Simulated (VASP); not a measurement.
# SiO2 (P4_2/mnm) in VASP: further runs, part 2 of 2

VASP 6.6.1. The steps go on from the part before.

## 3. Single point, r2SCAN

This run uses another cell than the first one, of 9.87 Å³/atom, 1.267 times its volume.

Contents of POSCAR:

```
SiO2
1.0
    4.4485125947      0.0000000000      0.0000000000
    0.0000000000      4.4485125947      0.0000000000
    0.0000000000      0.0000000000      2.9922861125
Si O
2 4
Direct
    0.5000000000      0.5000000000      0.5000000000
    0.0000000000      0.0000000000      0.0000000000
    0.1940616415      0.8059383585      0.5000000000
    0.8059383585      0.1940616415      0.5000000000
    0.3059383585      0.3059383585      0.0000000000
    0.6940616415      0.6940616415      0.0000000000
```

Contents of INCAR.step1:

```
SYSTEM = SiO2
PREC     = Accurate       ! precision mode
ENCUT    = 520            ! plane-wave cutoff, eV
ISMEAR   = 0              ! smearing method
SIGMA    = 0.1            ! smearing width, eV
LREAL    = .FALSE.        ! projectors in reciprocal space
LASPH    = .TRUE.         ! aspherical terms in the spheres
NELM     = 80             ! most SCF steps
NBANDS   = 25             ! bands
GGA      = PE             ! functional
ALGO     = Normal         ! electronic algorithm
EDIFF    = 1E-4           ! SCF threshold, eV
LWAVE    = .TRUE.         ! write WAVECAR
LCHARG   = .FALSE.        ! write CHGCAR
```

Contents of INCAR.step2:

```
SYSTEM = SiO2
PREC     = Accurate       ! precision mode
ENCUT    = 520            ! plane-wave cutoff, eV
EDIFF    = 1E-7           ! SCF threshold, eV
ISMEAR   = 0              ! smearing method
SIGMA    = 0.1            ! smearing width, eV
LREAL    = .FALSE.        ! projectors in reciprocal space
LASPH    = .TRUE.         ! aspherical terms in the spheres
NELM     = 80             ! most SCF steps
ALGO     = Normal         ! electronic algorithm
ISIF     = 2              ! what is computed and relaxed
LWAVE    = .FALSE.        ! write WAVECAR
LCHARG   = .FALSE.        ! write CHGCAR
METAGGA  = R2SCAN         ! meta-GGA
LMIXTAU  = .TRUE.       
NBANDS   = 25             ! bands
ISTART   = 1
```

Contents of KPOINTS:

```
regular mesh
0
G
  4 4 6
  0 0 0
```

Potentials or basis: VASP PAW PBE potentials, release 64 (Si, O).

Started as:

```
> cat potpaw_PBE.64/Si/POTCAR potpaw_PBE.64/O/POTCAR > POTCAR
> cp INCAR.step1 INCAR
> mpirun -np 1 vasp_std > vasp.out
> cp INCAR.step2 INCAR
> mpirun -np 1 vasp_std > vasp.out
```

OUTCAR:

```text
SYSTEM = SiO2
   PREC = Accurate
   ENCUT = 520
   EDIFF = 1E-7
   ISMEAR = 0
   LREAL = .FALSE.
   LASPH = .TRUE.
   NELM = 80
   ISIF = 2
   METAGGA = R2SCAN
   ISTART = 1

 ion  position               nearest neighbor table
   1  0.500  0.500  0.500-   3 1.92   4 1.92   5 1.93   6 1.93   5 1.93   6 1.93
   2  0.000  0.000  0.000-   5 1.92   6 1.92   3 1.93   4 1.93   3 1.93   4 1.93
   3  0.194  0.806  0.500-   1 1.92   2 1.93   2 1.93
   4  0.806  0.194  0.500-   1 1.92   2 1.93   2 1.93
   5  0.306  0.306  0.000-   2 1.92   1 1.93   1 1.93
   6  0.694  0.694  0.000-   2 1.92   1 1.93   1 1.93

  LATTYP: Found a simple tetragonal cell.
 ALAT       =     4.4485125947
 C/A-ratio  =     0.6726486772

  Lattice vectors:

 A1 = (   4.4485125947,   0.0000000000,   0.0000000000)
 A2 = (   0.0000000000,   4.4485125947,   0.0000000000)
 A3 = (   0.0000000000,   0.0000000000,   2.9922861125)

Analysis of symmetry for initial positions (statically):
=====================================================================
 Subroutine PRICEL returns:
[... 184 lines left out ...]
 cond. band min:       7.2929046384   @ k =   0.0000   0.0000   0.0000
 fundamental gap:      2.4046853842
 Fermi energy:         5.3533579188

 k-point     1 :       0.0000    0.0000    0.0000
  band No.  band energies     occupation
      1     -16.3352      2.00000
      2     -13.7841      2.00000
      3     -13.7841      2.00000
      4     -13.5406      2.00000
      5      -4.7515      2.00000
      6      -0.1670      2.00000
[... 661 lines left out ...]
     24      18.0581      0.00000
     25      19.1723      0.00000

------------------------ aborting loop because EDIFF is reached ----------------------------------------

  FORCE on cell =-STRESS in cart. coord.  units (eV):
  Direction    XX          YY          ZZ          XY          YZ          ZX
  --------------------------------------------------------------------------------------
  -------------------------------------------------------------------------------------
  Total      -15.2099030    -15.2099030    -24.1341477      0.0000000      0.0000000      0.0000000
  in kB     -411.5326149   -411.5326149   -652.9948894      0.0000000      0.0000000      0.0000000
  external PRESSURE =    -492.0200398 kB  Pullay stress =       0.0000000 kB

 VOLUME and BASIS-vectors are now :
 -----------------------------------------------------------------------------
  energy-cutoff  :      520.00
  volume of cell :       59.22
      direct lattice vectors                 reciprocal lattice vectors
     4.448512595  0.000000000  0.000000000     0.224794238  0.000000000  0.000000000
     0.000000000  4.448512595  0.000000000     0.000000000  0.224794238  0.000000000
     0.000000000  0.000000000  2.992286112     0.000000000  0.000000000  0.334192641

 POSITION                                       TOTAL-FORCE (eV/Angst)
 -----------------------------------------------------------------------------------
      2.22426      2.22426      1.49614         0.000000      0.000000      0.000000
      0.00000      0.00000      0.00000         0.000000      0.000000      0.000000
      0.86329      3.58523      1.49614        -0.367314      0.367314      0.000000
      3.58523      0.86329      1.49614         0.367314     -0.367314     -0.000000
      1.36097      1.36097      0.00000         0.367314      0.367314      0.000000
      3.08754      3.08754      0.00000        -0.367314     -0.367314     -0.000000
 -----------------------------------------------------------------------------------
    total drift:                                0.000000     -0.000000     -0.000000

  FREE ENERGIE OF THE ION-ELECTRON SYSTEM (eV)
  ---------------------------------------------------
  free  energy   TOTEN  =       -56.2741288113 eV

  energy  without entropy=      -56.2741288113  energy(sigma->0) =      -56.27412881
```

OSZICAR.step1:

```text
N       E                     dE             d eps       ncg     rms          rms(c)
DAV:   1     0.129800049958E+03    0.12980E+03   -0.16914E+04  1200   0.120E+03
DAV:   2    -0.414032495145E+02   -0.17120E+03   -0.16083E+03  1556   0.259E+02
DAV:   3    -0.489553648209E+02   -0.75521E+01   -0.75097E+01  1578   0.529E+01
DAV:   4    -0.490109233102E+02   -0.55558E-01   -0.55535E-01  1399   0.525E+00
DAV:   5    -0.490114888772E+02   -0.56557E-03   -0.56535E-03  1576   0.501E-01    0.142E+01
DAV:   6    -0.444731129919E+02    0.45384E+01   -0.13576E+01  1392   0.241E+01    0.594E+00
DAV:   7    -0.444816078869E+02   -0.84949E-02   -0.54420E-01  1440   0.465E+00    0.265E+00
DAV:   8    -0.444764916725E+02    0.51162E-02   -0.47510E-02  1508   0.168E+00    0.998E-01
DAV:   9    -0.444812511574E+02   -0.47595E-02   -0.13058E-02  1510   0.873E-01    0.265E-01
DAV:  10    -0.444815930706E+02   -0.34191E-03   -0.12842E-03  1426   0.227E-01    0.517E-02
DAV:  11    -0.444815634773E+02    0.29593E-04   -0.10349E-04  1025   0.728E-02
   1 F= -.44481563E+02 E0= -.44481563E+02  d E =-.753439E-14
```

Wall time 86 s (1 thread of Intel Xeon Platinum 8259CL at 2.50GHz (Skylake/Cascade Lake), shared host); peak memory 0.18 GiB.

Results:

| Quantity | Value |
| --- | --- |
| Free energy | -56.2741 eV |
| Pressure | -49.2 GPa |
| Largest force | 0.519 eV/Å |
| Band gap on the k mesh | 2.40 eV, direct |

Forces in eV/Å, atoms in the order of the input:
```
Si   0.000  0.000  0.000
Si   0.000  0.000  0.000
O   -0.367  0.367  0.000
O    0.367 -0.367  0.000
O    0.367  0.367  0.000
O   -0.367 -0.367  0.000
```

Caveat: the PAW data sets were made with another functional, which shifts forces and pressure a little. r2SCAN opens gaps a little over a GGA but as a rule still falls short of measured ones.

## 4. Single point, r2SCAN

Contents of POSCAR:

```
SiO2
1.0
    4.1857914544      0.0000000000      0.0000000000
    0.0000000000      4.1857914544      0.0000000000
    0.0000000000      0.0000000000      2.6683501200
Si O
2 4
Direct
    0.5000000000      0.5000000000      0.5000000000
    0.0000000000      0.0000000000      0.0000000000
    0.1938578234      0.8061421766      0.5000000000
    0.8061421766      0.1938578234      0.5000000000
    0.3061421766      0.3061421766      0.0000000000
    0.6938578234      0.6938578234      0.0000000000
```

Contents of INCAR.step1:

```
SYSTEM = SiO2
PREC = Accurate ; ENCUT = 520
ISMEAR = 0 ; SIGMA = 0.02
LREAL = .False. ; LASPH = .True.
NELM = 100 ; NBANDS = 25
GGA = PE ; ALGO = Normal
EDIFF = 1E-4 ; LWAVE = .True.
LCHARG = .False.
```

Contents of INCAR.step2:

```
SYSTEM = SiO2
PREC = Accurate ; ENCUT = 520
EDIFF = 1E-7 ; ISMEAR = 0
SIGMA = 0.02 ; LREAL = .False.
LASPH = .True. ; NELM = 100
ALGO = Normal ; ISIF = 2
LWAVE = .False. ; LCHARG = .False.
METAGGA = R2SCAN ; LMIXTAU = .True.
NBANDS = 25 ; ISTART = 1
```

Contents of KPOINTS:

```
regular mesh
0
Gamma
  6 6 8
  0 0 0
```

Started as:

```
> cat potpaw_PBE.64/Si/POTCAR potpaw_PBE.64/O/POTCAR > POTCAR
> cp INCAR.step1 INCAR
> mpirun -np 1 vasp_std > vasp.out
> cp INCAR.step2 INCAR
> mpirun -np 1 vasp_std > vasp.out
```

It took 1.8 min on 1 thread of Intel Xeon Platinum 8259CL at 2.50GHz (Skylake/Cascade Lake), shared host; peak memory 0.18 GiB.

The run converged. Its results:

```yaml
Free_energy: -58.7856 eV
Pressure: 0.4 GPa
Largest_force: 0.027 eV/Å
Band_gap_on_the_k_mesh: 6.51 eV, direct
```

Forces on the atoms (eV/Å):
```
Si   0.000  0.000  0.000
Si   0.000  0.000  0.000
O    0.019 -0.019  0.000
O   -0.019  0.019  0.000
O   -0.019 -0.019  0.000
O    0.019  0.019  0.000
```

Stress tensor (GPa, compression positive):
```
0.07 0.00 0.00
0.00 0.07 0.00
0.00 0.00 1.09
```

Levels at points of the mesh, in eV from the valence-band top:
```csv
k point,band 14,band 15,band 16,band 17,band 18,band 19
"(0.00, 0.00, 0.00)",-0.88,-0.88,0.00,6.51,7.64,9.48
"(0.50, 0.00, 0.00)",-2.72,-1.08,-1.08,8.70,8.70,10.06
"(0.50, 0.50, 0.00)",-2.68,-2.32,-2.32,8.39,8.39,11.05
"(0.00, 0.00, 0.50)",-3.10,-2.71,-2.71,10.14,10.14,13.74
"(0.50, 0.00, 0.50)",-2.31,-1.80,-1.80,9.81,9.81,10.88
"(0.50, 0.50, 0.50)",-1.79,-1.60,-1.60,8.16,8.16,11.99
```

Caveat: the PAW data sets were made with another functional, which shifts forces and pressure a little. A k mesh can miss the band edges.

## 5. Relaxation of cell and atoms, r2SCAN

This run uses another cell than the first one, of 9.87 Å³/atom, 1.267 times its volume.

Contents of POSCAR:

```
SiO2
1.0
    4.4485125947      0.0000000000      0.0000000000
    0.0000000000      4.4485125947      0.0000000000
    0.0000000000      0.0000000000      2.9922861125
Si O
2 4
Direct
    0.5000000000      0.5000000000      0.5000000000
    0.0000000000      0.0000000000      0.0000000000
    0.1940616415      0.8059383585      0.5000000000
    0.8059383585      0.1940616415      0.5000000000
    0.3059383585      0.3059383585      0.0000000000
    0.6940616415      0.6940616415      0.0000000000
```

Contents of INCAR.step1:

```
PREC     = Accurate       # precision mode
ENCUT    = 600            # plane-wave cutoff, eV
ISMEAR   = 0              # smearing method
SIGMA    = 0.1            # smearing width, eV
LREAL    = False          # projectors in reciprocal space
LASPH    = True           # aspherical terms in the spheres
NELM     = 80             # most SCF steps
GGA      = PE             # functional
ALGO     = Normal         # electronic algorithm
EDIFF    = 1E-4           # SCF threshold, eV
LWAVE    = True           # write WAVECAR
LCHARG   = False          # write CHGCAR
```

Contents of INCAR.step2:

```
PREC     = Accurate       # precision mode
ENCUT    = 600            # plane-wave cutoff, eV
EDIFF    = 1E-7           # SCF threshold, eV
ISMEAR   = 0              # smearing method
SIGMA    = 0.1            # smearing width, eV
LREAL    = False          # projectors in reciprocal space
LASPH    = True           # aspherical terms in the spheres
NELM     = 80             # most SCF steps
ALGO     = Normal         # electronic algorithm
ISIF     = 3              # what is computed and relaxed
LWAVE    = False          # write WAVECAR
LCHARG   = False          # write CHGCAR
METAGGA  = R2SCAN         # meta-GGA
LMIXTAU  = True         
IBRION   = 2              # ionic algorithm
NSW      = 80             # ionic steps
EDIFFG   = -0.05          # ionic threshold
ISTART   = 1
```

Contents of KPOINTS:

```
Automatic mesh
0
Gamma
  4 4 6
```

Started as:

```
> cat potpaw_PBE.64/Si/POTCAR potpaw_PBE.64/O/POTCAR > POTCAR
> cp INCAR.step1 INCAR
> mpirun -np 1 vasp_std > vasp.out
> cp INCAR.step2 INCAR
> mpirun -np 1 vasp_std > vasp.out
```

It took 7.6 min on 1 thread of Intel Xeon Platinum 8259CL at 2.50GHz (Skylake/Cascade Lake), shared host; peak memory 0.19 GiB.

Results (log left out):

| Quantity | Value |
| --- | --- |
| Free energy | -58.8511 eV |
| Relaxed volume | 7.78 Å³/atom |
| Relaxed cell | a = 4.178 Å, b = 4.178 Å, c = 2.674 Å, α = 90.00°, β = 90.00°, γ = 90.00° |
| Space group after relaxing (to 0.05 Å) | P4_2/mnm (No. 136) |
| Energy gained by relaxing | 427.5 meV/atom |
| Ionic steps | 7 |
| Pressure after relaxing | 0.2 GPa |
| Largest force after relaxing | 0.018 eV/Å |
| Band gap on the k mesh | 6.51 eV, direct |

Forces in eV/Å, atoms in the order of the input:
```
Si   0.000  0.000  0.000
Si   0.000  0.000  0.000
O   -0.013  0.013  0.000
O    0.013 -0.013  0.000
O    0.013  0.013  0.000
O   -0.013 -0.013  0.000
```

Stress tensor (GPa, compression positive):
```
 0.32  0.00  0.00
 0.00  0.32  0.00
 0.00  0.00 -0.14
```

Step by step:
| step | energy change (eV) | largest force (eV/Å) | pressure (GPa) | volume (Å³) |
| --- | --- | --- | --- | --- |
| 1 | 0.0000 | 0.5208 | -49.46 | 59.22 |
| 2 | 1.3794 | 3.9152 | 143.45 | 36.67 |
| 3 | -2.5384 | 0.3314 | -4.32 | 47.38 |
| 4 | -2.5481 | 0.4077 | -0.93 | 46.91 |
| 5 | -2.5489 | 0.4466 | 0.79 | 46.68 |
| 6 | -2.5586 | 0.3028 | -0.19 | 46.67 |
| 7 | -2.5651 | 0.0184 | 0.16 | 46.67 |

Final structure:
```cif
data_structure
_symmetry_space_group_name_H-M 'P 1'
_symmetry_Int_Tables_number 1
_cell_length_a 4.1777
_cell_length_b 4.1777
_cell_length_c 2.6742
_cell_angle_alpha 90.000
_cell_angle_beta 90.000
_cell_angle_gamma 90.000
_cell_volume 46.67
loop_
_atom_site_label
_atom_site_type_symbol
_atom_site_fract_x
_atom_site_fract_y
_atom_site_fract_z
_atom_site_occupancy
Si1 Si 0.50000 0.50000 0.50000 1
Si2 Si 0.00000 0.00000 0.00000 1
O1 O 0.19427 0.80573 0.50000 1
O2 O 0.80573 0.19427 0.50000 1
O3 O 0.30573 0.30573 0.00000 1
O4 O 0.69427 0.69427 0.00000 1
```

Levels at points of the mesh, in eV from the valence-band top:
```tsv
k point	band 12	band 13	band 14	band 15	band 16	band 17	band 18	band 19	band 20
(0.00, 0.00, 0.00)	-3.20	-2.52	-0.89	-0.89	0.00	6.51	7.60	9.43	9.43
(0.50, 0.00, 0.00)	-3.95	-2.73	-2.73	-1.07	-1.07	8.69	8.69	10.01	10.01
(0.50, 0.50, 0.00)	-3.33	-2.71	-2.71	-2.32	-2.32	8.39	8.39	11.03	11.03
(0.00, 0.00, 0.50)	-4.68	-3.13	-3.13	-2.71	-2.71	10.16	10.16	13.74	13.74
(0.50, 0.00, 0.50)	-4.02	-2.31	-2.31	-1.81	-1.81	9.82	9.82	10.94	10.94
(0.50, 0.50, 0.50)	-4.55	-1.77	-1.77	-1.61	-1.61	8.16	8.16	12.04	12.04
```

Caveat: the volume moved by over 15 % at a fixed basis, so the end points are rough; the PAW data sets were made with another functional, which shifts forces and pressure a little; the relaxation stopped at a loose force limit of 0.05 eV/Å, so its end isn't a converged minimum. r2SCAN opens gaps a little over a GGA but as a rule still falls short of measured ones.

## 6. Summary

```tsv
task	cell	k mesh	cutoff (eV)	smearing	gap on the mesh (eV)	pressure (GPa)	largest force (eV/Å)
single point	a = 4.184, b = 4.184, c = 2.668 Å, 6 atoms	4 × 4 × 6	520	gaussian 0.1 eV	6.53	0.7	0.06
single point	a = 4.449, b = 4.449, c = 2.992 Å, 6 atoms	4 × 4 × 6	520	gaussian 0.1 eV	2.40	-49.2	0.52
single point	a = 4.186, b = 4.186, c = 2.668 Å, 6 atoms	6 × 6 × 8	520	gaussian 0.02 eV	6.51	0.4	0.03
relaxation of cell and atoms	relaxed from a = 4.449, b = 4.449, c = 2.992 Å, 6 atoms	4 × 4 × 6	600	gaussian 0.1 eV	6.51	0.2	0.02
```

Alike in all rows: level r2SCAN; potentials or basis VASP PAW PBE potentials, release 64 (Si, O); no spin polarisation.

Caveats: the PAW data sets were made with another functional, which shifts forces and pressure a little; the volume moved by over 15 % at a fixed basis, so the end points are rough (some runs); the relaxation stopped at a loose force limit of 0.05 eV/Å, so its end isn't a converged minimum (some runs).

Total energies depend on the potentials used, so only differences within one code and one set of settings carry meaning.
